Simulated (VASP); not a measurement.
A run of VASP 6.6.1 is set up as follows.

The input INCAR:

```
SYSTEM = SiTe7
PREC = Accurate ; ENCUT = 500
EDIFF = 1E-6 ; ISMEAR = 0
SIGMA = 0.1 ; LREAL = .False.
LASPH = .True. ; NELM = 120
ALGO = Normal ; ISIF = 2
LWAVE = .False. ; LCHARG = .True.
GGA = PE ; LELF = .True.
LVHAR = .True. ; NBANDS = 33
GGA_COMPAT = .False.
```

KPOINTS

```
regular mesh
0
Gamma
  6 6 1
  0 0 0
```

Contents of POSCAR:

```
SiTe7
1.0
    4.2195270109      0.0000000000      0.0000000000
   -2.1097635054      3.6542175834      0.0000000000
    0.0000000000      0.0000000000     15.6204246492
Si Te
1 7
Direct
    0.0000000000      0.0000000000      0.0000000000
    0.6666666667      0.3333333333      0.9010676028
    0.3333333333      0.6666666667      0.0989323972
    0.6666666667      0.3333333333      0.2409513832
    0.3333333333      0.6666666667      0.3685139721
    0.3333333333      0.6666666667      0.7590486168
    0.6666666667      0.3333333333      0.6314860279
    0.0000000000      0.0000000000      0.5000000000
```

Potentials or basis: VASP PAW PBE potentials, release 64 (Si, Te).

Launch:

```sh
$ cat potpaw_PBE.64/Si/POTCAR potpaw_PBE.64/Te/POTCAR > POTCAR
$ mpirun -np 1 vasp_std > vasp.out
```

**Question.** What does it give for the band gap on the k mesh?

**Answer.** Zero (filled and empty bands touch).

**Question.** Estimate the largest force.

**Answer.** 0.050 eV/Å.

Stress tensor (GPa, compression positive):
```
-0.25  0.00  0.00
 0.00 -0.25  0.00
 0.00  0.00  0.13
```

Caveat: the k points lie up to 0.40 Å⁻¹ apart; spin-orbit coupling is left out, which moves the levels of the heavy elements.

Cost: the PBE single point behind this (8 atoms in its input) needed 2.6 min of wall time on one MPI rank of Intel Xeon 8481C. The host was shared, so the time is rough.
